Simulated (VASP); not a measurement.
# Cu (I4/mmm) in VASP: further runs, part 2 of 2

VASP 6.6.1. Earlier steps stand in the parts before.

## Step 3: Single point, r2SCAN

The input, POSCAR:

```
Cu
1.0
   -1.4427933200      1.4427933200      1.3760814500
    1.4427933200     -1.4427933200      1.3760814500
    1.4427933200      1.4427933200     -1.3760814500
Cu
1
Direct
    0.0000000000      0.0000000000      0.0000000000
```

The input, INCAR.step1:

```
SYSTEM = Cu
  ALGO = Normal
  EDIFF = 1E-4
  ENCUT = 520
  GGA = PE
  ISMEAR = -1
  LASPH = .TRUE.
  LCHARG = .FALSE.
  LREAL = .FALSE.
  LWAVE = .TRUE.
  NBANDS = 12
  NELM = 100
  PREC = Accurate
  SIGMA = 0.1
```

The input, INCAR.step2:

```
SYSTEM = Cu
  ALGO = Normal
  EDIFF = 1E-7
  ENCUT = 520
  ISIF = 2
  ISMEAR = -1
  ISTART = 1
  LASPH = .TRUE.
  LCHARG = .FALSE.
  LMIXTAU = .TRUE.
  LREAL = .FALSE.
  LWAVE = .FALSE.
  METAGGA = R2SCAN
  NBANDS = 12
  NELM = 100
  PREC = Accurate
  SIGMA = 0.1
```

The input, KPOINTS:

```
k-points
0
G
  20 20 20
  0 0 0
```

Potentials or basis: VASP PAW PBE potentials, release 64 (Cu).

The run is started by

```
cat potpaw_PBE.64/Cu/POTCAR > POTCAR
cp INCAR.step1 INCAR
mpirun -np 1 vasp_std > vasp.out
cp INCAR.step2 INCAR
mpirun -np 1 vasp_std > vasp.out
```

OUTCAR:

```text
SYSTEM = Cu
   EDIFF = 1E-7
   ENCUT = 520
   ISIF = 2
   ISMEAR = -1
   ISTART = 1
   LASPH = .TRUE.
   LREAL = .FALSE.
   METAGGA = R2SCAN
   NELM = 100
   PREC = Accurate

 ion  position               nearest neighbor table
   1  0.000  0.000  0.000-

  LATTYP: Found a body centered tetragonal cell.
 ALAT       =     2.8855866400
 C/A-ratio  =     0.9537620052

  Lattice vectors:

 A1 = (  -1.4427933200,   1.4427933200,   1.3760814500)
 A2 = (   1.4427933200,  -1.4427933200,   1.3760814500)
 A3 = (   1.4427933200,   1.4427933200,  -1.3760814500)

Analysis of symmetry for initial positions (statically):
=====================================================================
 Subroutine PRICEL returns:
 Original cell was already a primitive cell.

 Routine SETGRP: Setting up the symmetry group for a
 body centered tetragonal supercell.

 Subroutine GETGRP returns: Found 16 space group operations
 (whereof 16 operations were pure point group operations)
 out of a pool of 16 trial point group operations.

The static configuration has the point symmetry D_4h.

Analysis of symmetry for dynamics (positions and initial velocities):
[... 170 lines left out ...]
      6       5.6049      2.00000
      7      33.6237      0.00000
      8      33.6238      0.00000
      9      34.9402      0.00000
     10      37.9191      0.00000
     11      38.0971      0.00000
     12      38.0972      0.00000
[... 331 lines left out ...]
 k-point    24 :      -0.3500    0.0500    0.0000
  band No.  band energies     occupation
      1       1.5516      2.00000
      2       3.8404      2.00000
      3       4.5610      2.00000
      4       5.4527      2.00000
      5       5.5952      2.00000
      6       5.8443      2.00000
      7      18.7427      0.00000
      8      26.1669      0.00000
      9      27.8317      0.00000
     10      31.2877      0.00000
     11      34.4061      0.00000
     12      41.4172      0.00000

 [... further k-points ...]

------------------------ aborting loop because EDIFF is reached ----------------------------------------

  FORCE on cell =-STRESS in cart. coord.  units (eV):
  Direction    XX          YY          ZZ          XY          YZ          ZX
  --------------------------------------------------------------------------------------
  -------------------------------------------------------------------------------------
  Total        0.0767051      0.0767051      0.0605395      0.0000000      0.0000000      0.0000000
  in kB       10.7256244     10.7256244      8.4651930      0.0000000      0.0000000      0.0000000
  external PRESSURE =       9.9721472 kB  Pullay stress =       0.0000000 kB

 VOLUME and BASIS-vectors are now :
 -----------------------------------------------------------------------------
  energy-cutoff  :      520.00
  volume of cell :       11.46
      direct lattice vectors                 reciprocal lattice vectors
    -1.442793320  1.442793320  1.376081450     0.000000000  0.346549983  0.363350585
     1.442793320 -1.442793320  1.376081450     0.346549983  0.000000000  0.363350585
     1.442793320  1.442793320 -1.376081450     0.346549983  0.346549983  0.000000000

 POSITION                                       TOTAL-FORCE (eV/Angst)
 -----------------------------------------------------------------------------------
      0.00000      0.00000      0.00000        -0.000000      0.000000     -0.000000
 -----------------------------------------------------------------------------------
    total drift:                                0.000000      0.000000      0.000000

  FREE ENERGIE OF THE ION-ELECTRON SYSTEM (eV)
  ---------------------------------------------------
  free  energy   TOTEN  =       -10.7946984577 eV

  energy  without entropy=      -10.7833704174  energy(sigma->0) =      -10.78903444
```

OSZICAR.step1:

```text
N       E                     dE             d eps       ncg     rms          rms(c)
DAV:   1     0.428659646731E+02    0.42866E+02   -0.53733E+03 17104   0.154E+03
DAV:   2    -0.327016929634E+01   -0.46136E+02   -0.42704E+02 15932   0.206E+02
DAV:   3    -0.458646106553E+01   -0.13163E+01   -0.13096E+01 17884   0.400E+01
DAV:   4    -0.459431245363E+01   -0.78514E-02   -0.78504E-02 17312   0.274E+00
DAV:   5    -0.459438460878E+01   -0.72155E-04   -0.72153E-04 17924   0.268E-01    0.764E+00
DAV:   6    -0.402745586527E+01    0.56693E+00   -0.13459E+01 17924   0.706E+01    0.369E+00
DAV:   7    -0.369710611526E+01    0.33035E+00   -0.20943E+00 18004   0.277E+01    0.663E-01
DAV:   8    -0.368343981805E+01    0.13666E-01   -0.63314E-03 20168   0.767E-01    0.214E-01
DAV:   9    -0.368260887716E+01    0.83094E-03   -0.48985E-03 17452   0.121E+00    0.290E-02
DAV:  10    -0.368261221032E+01   -0.33332E-05   -0.28002E-05 10848   0.965E-02
   1 F= -.36826122E+01 E0= -.36768111E+01  d E =-.116023E-01
```

It took 5.2 min on 1 thread of Intel Xeon Platinum 8259CL at 2.50GHz (Skylake/Cascade Lake), shared host; peak memory 0.19 GiB.

What came out:

| Property | Result |
| --- | --- |
| Free energy | -10.7947 eV |
| Pressure | 1.0 GPa |
| Band gap on the k mesh | zero (an odd number of electrons rules out a gap without spin polarisation) |

Caveat: the PAW data sets were made with another functional, which shifts forces and pressure a little.

## Step 4: Single point, r2SCAN

POSCAR is that of step 3.

The input, INCAR.step1:

```
  PREC = Accurate
  ENCUT = 520
  ISMEAR = -1
  SIGMA = 0.5
  LREAL = F
  LASPH = T
  NELM = 80
  NBANDS = 12
  GGA = PE
  ALGO = Normal
  EDIFF = 1E-4
  LWAVE = T
  LCHARG = F
```

The input, INCAR.step2:

```
  PREC = Accurate
  ENCUT = 520
  EDIFF = 1E-6
  ISMEAR = -1
  SIGMA = 0.5
  LREAL = F
  LASPH = T
  NELM = 80
  ALGO = Normal
  ISIF = 2
  LWAVE = F
  LCHARG = F
  METAGGA = R2SCAN
  LMIXTAU = T
  NBANDS = 12
  ISTART = 1
```

The input, KPOINTS:

```
Automatic mesh
0
Gamma
  20 20 20
```

The run is started by

```
cat potpaw_PBE.64/Cu/POTCAR > POTCAR
cp INCAR.step1 INCAR
mpirun -np 1 vasp_std > vasp.out
cp INCAR.step2 INCAR
mpirun -np 1 vasp_std > vasp.out
```

It took 5 min on 1 thread of Intel Xeon Platinum 8259CL at 2.50GHz (Skylake/Cascade Lake), shared host; peak memory 0.19 GiB.

The run converged. Its results:

| Quantity | Value |
| --- | --- |
| Free energy | -10.9346 eV |
| Pressure | 2.9 GPa |
| Band gap on the k mesh | zero (an odd number of electrons rules out a gap without spin polarisation) |

Stress tensor (GPa, compression positive):
```
2.88 0.00 0.00
0.00 2.88 0.00
0.00 0.00 2.97
```

Levels at points of the mesh, in eV from the Fermi level:
| k point | band 2 | band 3 | band 4 | band 5 | band 6 | band 7 | band 8 | band 9 | band 10 | band 11 |
| --- | --- | --- | --- | --- | --- | --- | --- | --- | --- | --- |
| (0.00, 0.00, 0.00) | -3.65 | -3.46 | -3.46 | -2.59 | -2.39 | 25.72 | 25.72 | 27.04 | 30.01 | 30.19 |
| (0.50, 0.00, 0.00) | -4.37 | -2.50 | -2.28 | -1.69 | -0.70 | 4.77 | 17.99 | 18.26 | 21.97 | 25.27 |
| (0.50, 0.50, 0.00) | -4.12 | -2.65 | -2.42 | -1.72 | -1.08 | 4.23 | 19.27 | 19.75 | 23.22 | 26.40 |
| (0.50, 0.50, 0.50) | -5.17 | -1.89 | -1.89 | -1.83 | 8.03 | 8.03 | 9.97 | 13.55 | 14.26 | 17.53 |

Caveat: so wide a smearing shifts energies and pressures; the PAW data sets were made with another functional, which shifts forces and pressure a little.

## Step 5: Single point, r2SCAN

POSCAR is that of step 4.

The input, INCAR.step1:

```
SYSTEM = Cu
ALGO = Normal
EDIFF = 1E-4
ENCUT = 520
GGA = PE
ISMEAR = 1
LASPH = .TRUE.
LCHARG = .FALSE.
LREAL = .FALSE.
LWAVE = .TRUE.
NBANDS = 12
NELM = 100
PREC = Accurate
SIGMA = 0.05
```

The input, INCAR.step2:

```
SYSTEM = Cu
ALGO = Normal
EDIFF = 1E-7
ENCUT = 520
ISIF = 2
ISMEAR = 1
ISTART = 1
LASPH = .TRUE.
LCHARG = .FALSE.
LMIXTAU = .TRUE.
LREAL = .FALSE.
LWAVE = .FALSE.
METAGGA = R2SCAN
NBANDS = 12
NELM = 100
PREC = Accurate
SIGMA = 0.05
```

The input, KPOINTS:

```
k-points
0
G
  20 20 20
  0 0 0
```

The run is started by

```
cat potpaw_PBE.64/Cu/POTCAR > POTCAR
cp INCAR.step1 INCAR
mpirun -np 1 vasp_std > vasp.out
cp INCAR.step2 INCAR
mpirun -np 1 vasp_std > vasp.out
```

It took 4.7 min on 1 thread of Intel Xeon Platinum 8259CL at 2.50GHz (Skylake/Cascade Lake), shared host; peak memory 0.19 GiB.

It converged, with:

* Free energy: -10.7882 eV
* Pressure: 0.9 GPa
* Band gap on the k mesh: zero (an odd number of electrons rules out a gap without spin polarisation)

Stress tensor (GPa, compression positive):
```
1.07 0.00 0.00
0.00 1.07 0.00
0.00 0.00 0.61
```

Levels at points of the mesh, in eV from the Fermi level:
```
           k point  band 2  band 3  band 4  band 5  band 6  band 7  band 8  band 9  band 10  band 11
(0.00, 0.00, 0.00)   -3.44   -3.24   -3.24   -2.37   -2.17   25.85   25.85   27.17    30.15    30.33
(0.50, 0.00, 0.00)   -4.16   -2.28   -2.06   -1.46   -0.55    4.95   18.13   18.40    22.13    25.42
(0.50, 0.50, 0.00)   -3.91   -2.43   -2.20   -1.49   -0.94    4.41   19.40   19.89    23.37    26.55
(0.50, 0.50, 0.50)   -4.97   -1.66   -1.66   -1.61    8.18    8.18   10.11   13.72    14.43    17.67
```

Caveat: the PAW data sets were made with another functional, which shifts forces and pressure a little.

## Step 6: Overview

| smearing | gap on the mesh (eV) | pressure (GPa) |
| --- | --- | --- |
| fermi-dirac 0.02 eV | none | 1.0 |
| fermi-dirac 0.1 eV | none | 1.0 |
| fermi-dirac 0.5 eV | none | 2.9 |
| methfessel-paxton 0.05 eV | none | 0.9 |

Alike in all rows: task single point; level r2SCAN; potentials or basis VASP PAW PBE potentials, release 64 (Cu); no spin polarisation; cell as given; k mesh 20 × 20 × 20; cutoff (eV) 520.

Caveats: the PAW data sets were made with another functional, which shifts forces and pressure a little; so wide a smearing shifts energies and pressures (at least some runs).

Absolute energies hang on the potentials; compare differences alone.
